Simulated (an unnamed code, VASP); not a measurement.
WS2 in VASP and in the unnamed code

Contents of INCAR:

```
SYSTEM = WS2
PREC = Accurate
ENCUT = 520
EDIFF = 1E-6
ISMEAR = 0
SIGMA = 0.05
LREAL = .False.
LASPH = .True.
NELM = 100
ALGO = Normal
ISIF = 2
LWAVE = .False.
LCHARG = .False.
GGA = PS
NBANDS = 49
```

Contents of KPOINTS:

```
regular mesh
0
Gamma
  10 10 2
  0 0 0
```

The input POSCAR:

```
WS2
1.0
   -1.5790003843     -2.7349088907      0.0000000000
    1.5790003843     -2.7349088907      0.0000000000
    0.0000000000     -3.1905447119     18.4899900000
W S
3 6
Direct
   -0.4138513500     -0.4138513500      0.7095000000
    0.3083486500      0.3083486500      0.0428333333
    0.4472486500      0.4472486500      0.3761666667
    0.7317986600      0.7317986600      0.4598000000
   -0.1293013400     -0.1293013400      0.7931333333
    0.5928986600      0.5928986600      0.1264666667
    0.8305513500      0.8305513500      0.2905000000
   -0.0305486500     -0.0305486500      0.6238333333
    0.1083513500      0.1083513500      0.9571666667
```

Input for the unnamed code:

```yaml
crystal:
  lattice:
    - [-1.5790003843, -2.7349088907, 0.0]
    - [1.5790003843, -2.7349088907, 0.0]
    - [0.0, -3.1905447119, 18.48999]
  atoms:
    - { symbol: W, position: [-0.41385135, -0.41385135, 0.7095] }
    - { symbol: W, position: [0.30834865, 0.30834865, 0.0428333333] }
    - { symbol: W, position: [0.44724865, 0.44724865, 0.3761666667] }
    - { symbol: S, position: [0.73179866, 0.73179866, 0.4598] }
    - { symbol: S, position: [-0.12930134, -0.12930134, 0.7931333333] }
    - { symbol: S, position: [0.59289866, 0.59289866, 0.1264666667] }
    - { symbol: S, position: [0.83055135, 0.83055135, 0.2905] }
    - { symbol: S, position: [-0.03054865, -0.03054865, 0.6238333333] }
    - { symbol: S, position: [0.10835135, 0.10835135, 0.9571666667] }
basis:
  ecutwfc: 420
kpoints:
  mp_grid: { grid: [10, 10, 2] }
hamiltonian:
  xc: pbesol
scf:
  occupations: { method: gaussian, width: 0.05 }
output:
  forces: true
  stress: true
  eigenvalues: true
```

Alike in both runs: task single point; functional PBEsol; k mesh 10 × 10 × 2; occupations gaussian, width 0.05 eV; no spin polarisation.

|  | VASP | unnamed code |
| --- | --- | --- |
| version | VASP 6.6.1 | unnamed code |
| potentials or method | VASP PAW PBE potentials, release 64 (W_sv, S) | scalar-relativistic, plane waves, PAW |
| plane-wave cutoff (eV) | 520 | 420 |
| valence electrons in the cell | 78 | 78 |

|  | VASP | unnamed code | unnamed code less VASP |
| --- | --- | --- | --- |
| gap on the k mesh at the Fermi level (eV) | none | none | - |
| pressure (GPa) | 3.0 | 2.8 | -0.11 |
| traceless stress, the component that is largest in VASP (GPa) | -8.29 | -8.29 | -0.007 |
| rms of the force components (eV/Å) | 1.386 | 1.386 | -0.0001 |

VASP's potentials were made for PBE, not for PBEsol. Atom by atom the forces differ by 0.009 eV/Å (rms over components). A gap of «none» marks a metal or a gap that the smearing closes. The functional is the same, so the differences come from potentials, cutoffs and numerics.

Spin-orbit coupling is off throughout.

Run times:

- unnamed code: 27 s of wall time on 2 threads of an Intel Xeon at 2.7 GHz, started by `dft run input.yaml --threads 2 --pin off --max-ram 5120MiB --backend cpu --events-out ev --progress --plain --runs-dir out`.

Each time is that of a single run on a shared host, so it is rough. A run may also have computed things that aren't shown. The unnamed code was a development build.
